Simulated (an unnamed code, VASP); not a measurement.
## NaSnI3 in VASP and in the unnamed code

The input POSCAR:

```
NaSnI3
1.0
    6.2015391289      0.0000000000      0.0000000000
    0.0000000000      6.2015391289      0.0000000000
    0.0000000000      0.0000000000      6.2015391289
Na Sn I
1 1 3
Direct
    0.0000000000      0.0000000000      0.0000000000
    0.5000000000      0.5000000000      0.5000000000
    0.5000000000      0.5000000000      0.0000000000
    0.5000000000      0.0000000000      0.5000000000
    0.0000000000      0.5000000000      0.5000000000
```

INCAR.step1

```
PREC = Accurate
ENCUT = 520
ISMEAR = 0
SIGMA = 0.01
LREAL = F
LASPH = T
NELM = 60
NBANDS = 29
GGA = PE
ALGO = Normal
EDIFF = 1E-4
LWAVE = T
LCHARG = F
```

File INCAR.step2:

```
PREC = Accurate
ENCUT = 520
EDIFF = 1E-6
ISMEAR = 0
SIGMA = 0.01
LREAL = F
LASPH = T
NELM = 60
ALGO = Normal
ISIF = 2
LWAVE = F
LCHARG = F
METAGGA = R2SCAN
LMIXTAU = T
NBANDS = 29
ISTART = 1
```

KPOINTS

```
Automatic mesh
0
Gamma
  4 4 4
```

Input for the unnamed code:

```yaml
crystal:
  lattice:
    - [6.2015391289, 0.0, 0.0]
    - [0.0, 6.2015391289, 0.0]
    - [0.0, 0.0, 6.2015391289]
  atoms:
    - { symbol: Na, position: [0.0, 0.0, 0.0] }
    - { symbol: Sn, position: [0.5, 0.5, 0.5] }
    - { symbol: I, position: [0.5, 0.5, 0.0] }
    - { symbol: I, position: [0.5, 0.0, 0.5] }
    - { symbol: I, position: [0.0, 0.5, 0.5] }
kpoints:
  mp_grid: { grid: [4, 4, 4] }
  band_path:
    path: [[0.0, 0.0, 0.0], [0.0, 0.5, 0.0], [0.5, 0.5, 0.0], [0.5, 0.5, 0.5]]
    npoints: 1
hamiltonian:
  xc: r2scan
scf:
  occupations: { method: fixed }
  n_extra_bands: 5
output:
  forces: true
  stress: true
  eigenvalues: true
  write_density: true
  write_potential: true
  elf: true
  volumetric_format: npy
```

Alike in both runs: task single point; functional r2SCAN; k mesh 4 × 4 × 4; no spin polarisation.

|  | VASP | unnamed code |
| --- | --- | --- |
| version | VASP 6.6.1 | unnamed code |
| potentials or method | VASP PAW PBE potentials, release 64 (Na_pv, Sn_d, I) | plane waves, PAW |
| plane-wave cutoff (eV) | 520 | 500 |
| occupations | gaussian, width 0.01 eV | fixed |
| valence electrons in the cell | 42 | 74 |

|  | VASP | unnamed code | unnamed code less VASP |
| --- | --- | --- | --- |
| gap on the k mesh at the Fermi level (eV) | 0.42 | 0.42 | 0.000 |
| pressure (GPa) | 0.0 | 0.0 | +0.02 |

VASP's potentials were made for PBE, not for r2SCAN. VASP's potentials hold 42 valence electrons a cell and the unnamed code's 74, so a difference there can come from the potentials and not from the codes.

Spin-orbit coupling is off throughout.

How long it took:

|  | VASP | unnamed code |
| --- | --- | --- |
| wall time | not given | 19 s |
| run on | 1 core | 4 threads |
| processor | virtual AMD Turin | Intel Xeon at 2.5 GHz (Skylake/Cascade Lake) |
| launch command | `mpirun -np 1 vasp_std > vasp.out` | `dft run input.yaml --threads 4 --pin off --max-ram 4608MiB --backend cpu --events-out ev --progress --plain --runs-dir out` |

Each time is that of a single run on a host shared with other jobs, which can slow it. A time includes anything else that the run computed. The unnamed code was a development build.
